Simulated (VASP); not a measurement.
Wanted: the native input for a VASP 6.6.1 run.

```yaml
Task: relaxation of cell and atoms
Functional: LDA
Potentials_or_basis: VASP PAW LDA potentials, release 64 (Cu, Sn_d)
Cutoff: 600 eV
k_mesh: 9 × 9 × 8
Occupations: gaussian, width 0.1 eV
Spin: no spin polarisation
Dipole_correction: no
Further_INCAR_settings: ALGO = Normal; EDIFF = 1e-06; IBRION = 2; EDIFFG = -0.002; NSW = 100; ISIF = 3
```

The structure of Cu3Sn lies in POSCAR:

```
Cu3Sn
1.0
    5.5067939600      0.0000000000      0.0000000000
   -2.7533969800      4.7690234600      0.0000000000
    0.0000000000      0.0000000000      4.2726883800
Cu Sn
6 2
Direct
    0.1557728600      0.8442271400      0.7500000000
    0.3115457200      0.1557728600      0.2500000000
    0.8442271400      0.6884542800      0.2500000000
    0.1557728600      0.3115457200      0.7500000000
    0.6884542800      0.8442271400      0.7500000000
    0.8442271400      0.1557728600      0.2500000000
    0.3333333300      0.6666666700      0.2500000000
    0.6666666700      0.3333333300      0.7500000000
```

One way to write it, as run:

INCAR

```
SYSTEM = Cu3Sn
ALGO = Normal
EDIFF = 1E-6
EDIFFG = -0.002
ENCUT = 600
IBRION = 2
ISIF = 3
ISMEAR = 0
LASPH = .TRUE.
LCHARG = .FALSE.
LREAL = .FALSE.
LWAVE = .FALSE.
NELM = 100
NSW = 100
PREC = Accurate
SIGMA = 0.1
```

KPOINTS

```
k-points
0
G
  9 9 8
  0 0 0
```

Potentials or basis: VASP PAW LDA potentials, release 64 (Cu, Sn_d).

Launch:

```console
$ cat potpaw_LDA.64/Cu/POTCAR potpaw_LDA.64/Sn_d/POTCAR > POTCAR
$ mpirun -np 1 vasp_std > vasp.out
```

Results of the run:

| Quantity | Value |
| --- | --- |
| Relaxed volume | 13.41 Å³/atom |
| Relaxed cell | a = 5.430 Å, b = 5.430 Å, c = 4.201 Å, α = 90.00°, β = 90.00°, γ = 120.00° |
| Space group after relaxing (to 0.1 Å) | P6_3/mmc (No. 194) |
| Energy gained by relaxing | 12.1 meV/atom |
| Ionic steps | 9 |
| Pressure after relaxing | 0.0 GPa |
| Band gap on the k mesh | zero (bands 47 and 48 overlap by 3.04 eV) |

Caveat: spin-orbit coupling is left out, which moves the levels of the heavy elements.

Wall time 40 min on 1 thread of Intel(R) Xeon(R) Platinum 8488C (Sapphire Rapids), with other jobs on the host, peak memory 0.49 GiB.
